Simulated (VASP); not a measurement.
Input of a VASP 6.6.1 run:

The input INCAR:

```
PREC = Accurate
ENCUT = 600
EDIFF = 1E-6
ISMEAR = -1
SIGMA = 0.03
LREAL = F
LASPH = T
NELM = 120
ALGO = Normal
ISIF = 2
LWAVE = F
LCHARG = F
GGA = PS
NBANDS = 39
GGA_COMPAT = F
```

KPOINTS

```
regular mesh
0
Gamma
  4 4 4
```

Contents of POSCAR:

```
CaCu2Cl4
1.0
   -3.3660905060      3.3660905060      3.1023460305
    3.3660905060     -3.3660905060      3.1023460305
    3.3660905060      3.3660905060     -3.1023460305
Ca Cu Cl
1 2 4
Direct
    0.0000000000      0.0000000000      0.0000000000
    0.7500000000      0.2500000000      0.5000000000
    0.2500000000      0.7500000000      0.5000000000
    0.2695953889      0.2695953889      0.5391907779
    0.7304046111      0.7304046111      0.4608092221
    0.2695953889      0.7304046111      0.0000000000
    0.7304046111      0.2695953889      0.0000000000
```

Potentials or basis: VASP PAW PBE potentials, release 64 (Ca_sv, Cu, Cl).

The run is started by

```bash
$ cat potpaw_PBE.64/Ca_sv/POTCAR potpaw_PBE.64/Cu/POTCAR potpaw_PBE.64/Cl/POTCAR > POTCAR
$ mpirun -np 1 vasp_std > vasp.out
```

Q: What does it give for the largest force?

A: 0.027 eV/Å.

Q: What does it give for the band gap on the k mesh?

A: 0.05 eV (least direct gap 0.90 eV).

Q: Estimate the pressure.

A: 0.1 GPa.

Stress tensor (GPa, compression positive):
```
0.17 0.00 0.00
0.00 0.17 0.00
0.00 0.00 0.02
```

Caveat: semilocal functionals underestimate gaps, and a narrow one can read as zero; the PAW data sets were made with another functional, which shifts forces and pressure a little. A k mesh can miss the band edges.

Cost: the PBEsol single point behind this (7 atoms in its input) needed 3.7 min of wall time on one MPI rank of virtual AMD Turin. The host was shared with other jobs, which can slow a run.
